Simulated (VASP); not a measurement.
# Ti (P6_3/mmc) in VASP: notebook

The runs below take Ti through relaxation of cell and atoms, with LDA.

Program: VASP 6.6.1. These are calculated values, not measurements. Logs are shortened: lines on timing, memory, paths and dates and some standing lists are left out, and cuts for length are marked.

### Step 1. The cell of the first run

Symmetry: P6_3/mmc, No. 194, hexagonal system. Conventional cell: a = 2.853 Å, b = 2.853 Å, c = 4.565 Å, α = 90.00°, β = 90.00°, γ = 120.00°. Within 3.7 Å of Ti (site symmetry -6m2) lie 12 Ti at 2.81 to 2.85 Å.

### Step 2. Relaxation of cell and atoms, LDA

Input file INCAR:

```
ALGO     = Fast           # electronic algorithm
EDIFF    = 1E-6           # SCF threshold, eV
EDIFFG   = -0.005         # ionic threshold
ENCUT    = 600            # plane-wave cutoff, eV
GGA      = CA             # functional
IBRION   = 2              # ionic algorithm
ISIF     = 3              # what is computed and relaxed
ISMEAR   = 0              # smearing method
LASPH    = T              # aspherical terms in the spheres
LCHARG   = F              # write CHGCAR
LREAL    = F              # projectors in reciprocal space
LWAVE    = F              # write WAVECAR
NELM     = 80             # most SCF steps
NSW      = 100            # ionic steps
PREC     = Accurate       # precision mode
SIGMA    = 0.1            # smearing width, eV
```

Input file KPOINTS:

```
k-points
0
Gamma
  18 18 10
```

Input file POSCAR:

```
Ti
1.0
    2.8525895861      0.0000000000      0.0000000000
   -1.4262947931      2.4704150482      0.0000000000
    0.0000000000      0.0000000000      4.5654106612
Ti
2
Direct
    0.3333333333      0.6666666667      0.2500000000
    0.6666666667      0.3333333333      0.7500000000
```

Potentials or basis: VASP PAW LDA potentials, release 64 (Ti_sv).

On the command line:

```
> cat potpaw_LDA.64/Ti_sv/POTCAR > POTCAR
> mpirun -np 1 vasp_std > vasp.out
```

OUTCAR:

```text
EDIFF = 1E-6
   EDIFFG = -0.005
   ENCUT = 600
   GGA = CA
   IBRION = 2
   ISIF = 3
   ISMEAR = 0
   LASPH = T
   LREAL = F
   NELM = 80
   NSW = 100
   PREC = Accurate

 ion  position               nearest neighbor table
   1  0.333  0.667  0.250-   2 2.81   2 2.81   2 2.81   2 2.81   2 2.81   2 2.81
   2  0.667  0.333  0.750-   1 2.81   1 2.81   1 2.81   1 2.81   1 2.81   1 2.81

  LATTYP: Found a hexagonal cell.
 ALAT       =     2.8525895861
 C/A-ratio  =     1.6004442712

  Lattice vectors:

 A1 = (   2.8525895861,   0.0000000000,   0.0000000000)
 A2 = (  -1.4262947931,   2.4704150482,   0.0000000000)
 A3 = (   0.0000000000,   0.0000000000,   4.5654106612)

Analysis of symmetry for initial positions (statically):
=====================================================================
 Subroutine PRICEL returns:
 Original cell was already a primitive cell.

 Routine SETGRP: Setting up the symmetry group for a
 hexagonal supercell.

 Subroutine GETGRP returns: Found 24 space group operations
 (whereof 12 operations were pure point group operations)
 out of a pool of 24 trial point group operations.

The static configuration has the point symmetry D_3d.
 The point group associated with its full space group is D_6h.

Analysis of symmetry for dynamics (positions and initial velocities):
=====================================================================
 Subroutine PRICEL returns:
 Original cell was already a primitive cell.

 Routine SETGRP: Setting up the symmetry group for a
 hexagonal supercell.

 Subroutine GETGRP returns: Found 24 space group operations
 (whereof 12 operations were pure point group operations)
 out of a pool of 24 trial point group operations.

The dynamic configuration has the point symmetry D_3d.
 The point group associated with its full space group is D_6h.

 Subroutine INISYM returns: Found 24 space group operations
 (whereof 12 operations are pure point group operations),
 and found     1 'primitive' translations

----------------------------------------------------------------------------------------

                                     Primitive cell

  volume of cell :      32.1728

  direct lattice vectors                    reciprocal lattice vectors
     2.852589586  0.000000000  0.000000000     0.350558666  0.202395140  0.000000000
    -1.426294793  2.470415048  0.000000000     0.000000000  0.404790280  0.000000000
     0.000000000  0.000000000  4.565410661     0.000000000  0.000000000  0.219038346

  length of vectors
     2.852589586  2.852589586  4.565410661     0.404790280  0.404790280  0.219038346

  position of ions in fractional coordinates (direct lattice)
     0.333333333  0.666666667  0.250000000
     0.666666667  0.333333333  0.750000000

  ion indices of the primitive-cell ions
   primitive index   ion index
                 1           1
                 2           2

----------------------------------------------------------------------------------------

 KPOINTS: k-points

Automatic generation of k-mesh.
 Grid dimensions read from file:
 generate k-points for:   18   18   10

 Generating k-lattice:

  Cartesian coordinates                     Fractional coordinates (reciprocal lattice)
     0.019475481  0.011244174  0.000000000     0.055555556  0.000000000  0.000000000
     0.000000000  0.022488349  0.000000000     0.000000000  0.055555556  0.000000000
     0.000000000  0.000000000  0.021903835     0.000000000  0.000000000  0.100000000

  Length of vectors
     0.022488349  0.022488349  0.021903835

  Shift w.r.t. Gamma in fractional coordinates (k-lattice)
     0.000000000  0.000000000  0.000000000

 Subroutine IBZKPT returns following result:
 ===========================================

 Found    222 irreducible k-points:

 Following reciprocal coordinates:
            Coordinates               Weight
  0.000000  0.000000  0.000000      1.000000
  0.055556  0.000000  0.000000      6.000000
  0.111111  0.000000  0.000000      6.000000
  0.166667  0.000000  0.000000      6.000000
  0.222222  0.000000  0.000000      6.000000
  0.277778  0.000000  0.000000      6.000000
[... 16 lines left out ...]
  0.333333  0.111111  0.000000     12.000000
  0.388889  0.111111  0.000000     12.000000
 [... further k-points ...]
   k-points           NKPTS =    222   k-points in BZ     NKDIM =    222   number of bands    NBANDS=     16
   number of dos      NEDOS =    301   number of ions     NIONS =      2
   total plane-waves  NPLWV =  20736
   dimension x,y,z NGX =    24 NGY =   24 NGZ =   36
   dimension x,y,z NGXF=    48 NGYF=   48 NGZF=   72
   ions per type =               2
   NGX,Y,Z   is equivalent  to a cutoff of  13.99, 13.99, 13.11 a.u.
   NGXF,Y,Z  is equivalent  to a cutoff of  27.97, 27.97, 26.22 a.u.
 SYSTEM =  unknown system
   PREC   = accura    normal or accurate (medium, high low for compatibility)
   ISTART =      0    job   : 0-new  1-cont  2-samecut
   ICHARG =      2    charge: 1-file 2-atom 10-const
   ISPIN  =      1    spin polarized calculation?
   LNONCOLLINEAR =      F non collinear calculations
   LSORBIT =      F    spin-orbit coupling
   LASPH  =      T    aspherical Exc in radial PAW
   ENCUT  =  600.0 eV  44.10 Ry    6.64 a.u.   5.70  5.70  9.12*2*pi/ulx,y,z
   NELM   =     80;   NELMIN=  2; NELMDL= -5     # of ELM steps
   EDIFF  = 0.1E-05   stopping-criterion for ELM
   LREAL  =      F    real-space projection
   EDIFFG = -.5E-02   stopping-criterion for IOM
   NSW    =    100    number of steps for IOM
   IBRION =      2    ionic relax: 0-MD 1-quasi-New 2-CG
   NFREE  =      1    steps in history (QN), initial steepest desc. (CG)
   ISIF   =      3    stress and relaxation
   ISYM   =      2    0-nonsym 1-usesym 2-fastsym
   POTIM  = 0.5000    time-step for ionic-motion
   TEBEG  =    0.0;   TEEND  =   0.0 temperature during run
   PSTRESS=    0.0 pullay stress
   NELECT =      24.0000    total number of electrons
   NUPDOWN=      -1.0000    fix difference up-down
   EMIN   =  10.00;   EMAX   =-10.00  energy-range for DOS
   EFERMI =   0.00;   METHOD = LEGACY
   ISMEAR =     0;   SIGMA  =   0.10  broadening in eV -4-tet -1-fermi 0-gaus
   EFERMI_NEDOS =   21; number of points for ismear=-14 and -15
   IALGO  =     68    algorithm
   IMIX   =      4    mixing-type and parameters
     AMIX     =   0.40;   BMIX     =  1.00
     AMIX_MAG =   1.60;   BMIX_MAG =  1.00
  volume/ion in A,a.u.               =      16.09       108.56
  Fermi-wavevector in a.u.,A,eV,Ry     =   1.484735  2.805742 29.993192  2.204437
  Thomas-Fermi vector in A             =   2.598234
   LORBIT       =      0    0 simple, 1 ext, 2 COOP (PROOUT), +10 PAW based schemes
   GGA     = CA    functional components
   LHFCALC =     F    Hartree Fock is set to
   AEXX    =    0.0000 exact exchange contribution
   IVDW    =     0    specifies the selected vdW correction
   LEPSILON=     F    determine dielectric tensor
   LRPA    =     F    only Hartree local field effects (RPA)
 conjugate gradient relaxation of ions
 non-spin polarized calculation
 RMM-DIIS sequential band-by-band and
 Gauss-broadening in eV      SIGMA  =   0.10
  energy-cutoff  :      600.00
  volume of cell :       32.17
 maximum number of plane-waves:      1093
 NGX is ok and might be reduce to    24

--------------------------------------- Ionic step        1  -------------------------------------------

 number of electron      24.0000008 magnetization

 Free energy of the ion-electron system (eV)
  ---------------------------------------------------
  ext. energy  EPLUGINS =         0.00000000
  ---------------------------------------------------
  free energy    TOTEN  =       -17.10325039 eV

  energy without entropy =      -17.09342480  energy(sigma->0) =      -17.09833760

------------------------ aborting loop because EDIFF is reached ----------------------------------------

  FORCE on cell =-STRESS in cart. coord.  units (eV):
  Direction    XX          YY          ZZ          XY          YZ          ZX
  --------------------------------------------------------------------------------------
  -------------------------------------------------------------------------------------
  Total        0.0208903      0.0208903     -0.2049028     -0.0000000      0.0000000      0.0000000
  in kB        1.0403167      1.0403167    -10.2039736     -0.0000000      0.0000000      0.0000000
  external PRESSURE =      -2.7077801 kB  Pullay stress =       0.0000000 kB
[... 89 lines left out ...]
  FREE ENERGIE OF THE ION-ELECTRON SYSTEM (eV)
  ---------------------------------------------------
  free  energy   TOTEN  =       -17.1036932448 eV

  energy  without entropy=      -17.0938373058  energy(sigma->0) =      -17.09876528

[... ionic steps 4 to 15 ...]

--------------------------------------- Ionic step       16  -------------------------------------------

 number of electron      24.0000003 magnetization

------------------------ aborting loop because EDIFF is reached ----------------------------------------

  FORCE on cell =-STRESS in cart. coord.  units (eV):
  Direction    XX          YY          ZZ          XY          YZ          ZX
  --------------------------------------------------------------------------------------
  -------------------------------------------------------------------------------------
  Total       -0.0179244     -0.0179244      0.0206764      0.0000000     -0.0000000      0.0000000
  in kB       -0.8929196     -0.8929196      1.0300139      0.0000000     -0.0000000      0.0000000
  external PRESSURE =      -0.2519418 kB  Pullay stress =       0.0000000 kB
[... 57 lines left out ...]
  energy  without entropy=      -17.0941819745  energy(sigma->0) =      -17.09910718

--------------------------------------- Ionic step       18  -------------------------------------------

 number of electron      24.0000004 magnetization

 Free energy of the ion-electron system (eV)
  ---------------------------------------------------
  ext. energy  EPLUGINS =         0.00000000
  ---------------------------------------------------
  free energy    TOTEN  =       -17.10403798 eV

  energy without entropy =      -17.09418714  energy(sigma->0) =      -17.09911256

 E-fermi :   8.9358     XC(G=0): -12.1585

 val. band max:        8.9332597233   @ k =   0.3889   0.1667   0.3000
 cond. band min:       8.9385409304   @ k =   0.0556   0.0000   0.5000
 fundamental gap:      0.0052812071
 Fermi energy:         8.9358279327

 k-point     1 :       0.0000    0.0000    0.0000
  band No.  band energies     occupation
      1     -47.1178      2.00000
      2     -46.9209      2.00000
      3     -24.1955      2.00000
      4     -23.3582      2.00000
      5     -23.3582      2.00000
      6     -23.2603      2.00000
[... 8 lines left out ...]
     15      10.2704      0.00000
     16      10.2704      0.00000
[... 420 lines left out ...]
  band No.  band energies     occupation
      1     -46.9485      2.00000
      2     -46.8840      2.00000
      3     -23.9489      2.00000
      4     -23.7912      2.00000
      5     -23.7912      2.00000
      6     -23.5780      2.00000
[... 8 lines left out ...]
     15      10.1934      0.00000
     16      12.3364      0.00000

 [... further k-points ...]

------------------------ aborting loop because EDIFF is reached ----------------------------------------

  FORCE on cell =-STRESS in cart. coord.  units (eV):
  Direction    XX          YY          ZZ          XY          YZ          ZX
  --------------------------------------------------------------------------------------
  -------------------------------------------------------------------------------------
  Total        0.0025918      0.0025918      0.0044989     -0.0000000      0.0000000      0.0000000
  in kB        0.1291213      0.1291213      0.2241313     -0.0000000      0.0000000      0.0000000
  external PRESSURE =       0.1607913 kB  Pullay stress =       0.0000000 kB
[... 17 lines left out ...]
  FREE ENERGIE OF THE ION-ELECTRON SYSTEM (eV)
  ---------------------------------------------------
  free  energy   TOTEN  =       -17.1040379757 eV

  energy  without entropy=      -17.0941871432  energy(sigma->0) =      -17.09911256

 reached required accuracy - stopping structural energy minimisation
```

Wall time 24 min (1 thread of Intel Xeon 6975P-C (Granite Rapids), shared host); peak memory 0.25 GiB.

Results:

```
Free energy                           : -17.1040 eV
Relaxed volume                        : 16.08 Å³/atom
Relaxed cell                          : a = 2.862 Å, b = 2.862 Å, c = 4.533 Å, α = 90.00°, β = 90.00°, γ = 120.00°
Space group after relaxing (to 0.1 Å) : P6_3/mmc (No. 194)
Energy gained by relaxing             : 0.4 meV/atom
Ionic steps                           : 18
Pressure after relaxing               : 0.0 GPa
Band gap on the k mesh                : zero (bands 12 and 13 overlap by 1.15 eV)
```

Step by step:
```csv
step,energy change (eV),largest force (eV/Å),pressure (GPa),volume (Å³)
1,0.0000,0.0000,-0.27,32.17
2,-0.0004,0.0000,0.51,32.05
3,-0.0004,0.0000,0.37,32.05
4,-0.0008,0.0000,0.31,32.16
5,-0.0007,0.0000,0.68,32.21
6,-0.0002,0.0000,0.69,32.32
7,-0.0005,0.0000,-1.01,32.27
8,-0.0007,0.0000,-0.75,32.22
9,-0.0007,0.0000,-0.19,32.22
10,-0.0007,0.0000,0.11,32.12
11,-0.0008,0.0000,0.16,32.16
12,-0.0008,0.0000,0.01,32.18
13,-0.0008,0.0000,-0.07,32.17
14,-0.0008,0.0000,-0.08,32.17
15,-0.0008,0.0000,0.01,32.16
16,-0.0008,0.0000,-0.03,32.16
17,-0.0008,0.0000,0.01,32.16
18,-0.0008,0.0000,0.02,32.16
```

Final structure:
```xyz
2
Lattice="2.8623 0.0000 0.0000 -1.4311 2.4788 0.0000 0.0000 0.0000 4.5328" Properties=species:S:1:pos:R:3 pbc="T T T"
Ti    0.0000    1.6525    1.1332
Ti    1.4311    0.8263    3.3996
```

### Step 3. Relaxation of cell and atoms, LDA

Input file INCAR:

```
SYSTEM = Ti
PREC     = Accurate       ! precision mode
ENCUT    = 600            ! plane-wave cutoff, eV
EDIFF    = 1E-6           ! SCF threshold, eV
ISMEAR   = -1             ! smearing method
SIGMA    = 0.15           ! smearing width, eV
LREAL    = .FALSE.        ! projectors in reciprocal space
LASPH    = .TRUE.         ! aspherical terms in the spheres
NELM     = 80             ! most SCF steps
ALGO     = Fast           ! electronic algorithm
ISIF     = 3              ! what is computed and relaxed
LWAVE    = .FALSE.        ! write WAVECAR
LCHARG   = .FALSE.        ! write CHGCAR
GGA      = CA             ! functional
IBRION   = 2              ! ionic algorithm
NSW      = 80             ! ionic steps
EDIFFG   = -0.001         ! ionic threshold
```

Input file KPOINTS:

```
regular mesh
0
G
  18 18 10
  0 0 0
```

Input file POSCAR:

```
Ti
1.0
    2.8639557855      0.0000000000      0.0000000000
   -1.4319778928      2.4802584655      0.0000000000
    0.0000000000      0.0000000000      4.5349213438
Ti
2
Direct
    0.3333333333      0.6666666667      0.2500000000
    0.6666666667      0.3333333333      0.7500000000
```

Potentials or basis: VASP PAW LDA potentials, release 64 (Ti_sv).

On the command line:

```
> cat potpaw_LDA.64/Ti_sv/POTCAR > POTCAR
> mpirun -np 1 vasp_std > vasp.out
```

Run time: 35 min. Hardware: 1 thread of Intel Xeon 6975P-C (Granite Rapids), shared host; peak memory 0.26 GiB.

The run converged. Its results:

- Free energy: -17.1822 eV
- Relaxed volume: 16.14 Å³/atom
- Relaxed cell: a = 2.863 Å, b = 2.863 Å, c = 4.546 Å, α = 90.00°, β = 90.00°, γ = 120.00°
- Space group after relaxing (to 0.1 Å): P6_3/mmc (No. 194)
- Energy gained by relaxing: 0.0 meV/atom
- Ionic steps: 50
- Pressure after relaxing: 0.0 GPa
- Band gap on the k mesh: zero (bands 12 and 13 overlap by 1.15 eV)

Final structure:
```
Ti
1.0
     2.86339    0.00000    0.00000
    -1.43169    2.47976    0.00000
     0.00000    0.00000    4.54589
Ti
2
Direct
  0.33333 0.66667 0.25000
  0.66667 0.33333 0.75000
```

Levels at points of the mesh, in eV from the Fermi level:
| k point | band 10 | band 11 | band 12 | band 13 | band 14 | band 15 |
| --- | --- | --- | --- | --- | --- | --- |
| (0.00, 0.00, 0.00) | -2.81 | 0.83 | 0.83 | 0.97 | 1.13 | 1.38 |
| (0.50, 0.00, 0.00) | -2.33 | -1.99 | -0.40 | 0.52 | 0.73 | 1.32 |
| (0.00, 0.00, 0.50) | -4.29 | 0.14 | 0.14 | 0.73 | 0.73 | 0.73 |
| (0.50, 0.00, 0.50) | -2.69 | -0.87 | -0.87 | 1.67 | 1.67 | 1.91 |
